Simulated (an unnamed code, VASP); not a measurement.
Two plane-wave programs on Ti3Zn

File INCAR:

```
SYSTEM = Ti3Zn
ALGO = Fast
EDIFF = 1E-6
ENCUT = 520
GGA = CA
ISIF = 2
ISMEAR = 0
LASPH = .True.
LCHARG = .False.
LREAL = .False.
LWAVE = .False.
NBANDS = 32
NELM = 100
PREC = Accurate
SIGMA = 0.15
```

Contents of KPOINTS:

```
k-points
0
Gamma
  12 12 12
  0 0 0
```

File POSCAR:

```
Ti3Zn
1.0
    3.9470701327      0.1068851487      0.1068851487
    0.1068851487      3.9470701327      0.1068851487
    0.1068851487      0.1068851487      3.9470701327
Ti Zn
3 1
Direct
    0.0000000000      0.5000000000      0.5000000000
    0.5000000000      0.0000000000      0.5000000000
    0.5000000000      0.5000000000      0.0000000000
    0.0000000000      0.0000000000      0.0000000000
```

Input for the unnamed code:

```yaml
crystal:
  lattice:
    - [3.9470701327, 0.1068851487, 0.1068851487]
    - [0.1068851487, 3.9470701327, 0.1068851487]
    - [0.1068851487, 0.1068851487, 3.9470701327]
  atoms:
    - { symbol: Ti, position: [0.0, 0.5, 0.5] }
    - { symbol: Ti, position: [0.5, 0.0, 0.5] }
    - { symbol: Ti, position: [0.5, 0.5, 0.0] }
    - { symbol: Zn, position: [0.0, 0.0, 0.0] }
basis:
  ecutwfc: 520.0
kpoints:
  mp_grid: { grid: [12, 12, 12] }
hamiltonian:
  xc: lda
scf:
  occupations: { method: gaussian, width: 0.15 }
output:
  forces: true
  stress: true
  eigenvalues: true
```

Alike in both runs: task single point; functional LDA; k mesh 12 × 12 × 12; occupations gaussian, width 0.15 eV; no spin polarisation.

```csv
,VASP,unnamed code
version,VASP 6.6.1,unnamed code
potentials or method,"VASP PAW LDA potentials, release 64 (Ti_sv, Zn)","scalar-relativistic, plane waves, PAW"
plane-wave cutoff (eV),520,520
valence electrons in the cell,48,48
```

The unnamed code gave:

| Property | Result |
| --- | --- |
| gap on the k mesh at the Fermi level (eV) | none |
| pressure (GPa) | -2.6 |
| traceless stress, the component that is largest in VASP (GPa) | -4.20 |

Problem. Which values does VASP return?

Solution. gap on the k mesh at the Fermi level (eV): none; pressure (GPa): -2.4; traceless stress, the component that is largest in VASP (GPa): -4.22.

LDA's correlation is that of Perdew and Zunger in VASP and of Perdew and Wang (1992) in the unnamed code. A gap of «none» marks a metal or a gap that the smearing closes.

Time and hardware:

|  | unnamed code | VASP |
| --- | --- | --- |
| wall time | 7.6 s | not given |
| run on | 2 threads | 1 core |
| processor | Intel Xeon Platinum 8488C (Sapphire Rapids) | Intel Xeon Platinum 8259CL (Skylake/Cascade Lake) |
| launch command | `dft run input.yaml --threads 2 --pin off --max-ram 4096MiB --backend cpu --events-out ev --progress --plain --runs-dir out` | `mpirun -np 1 vasp_std > vasp.out` |

Each time is that of a single run on a shared host, so it is rough. A run may also have computed things that aren't shown. The unnamed code was a development build.
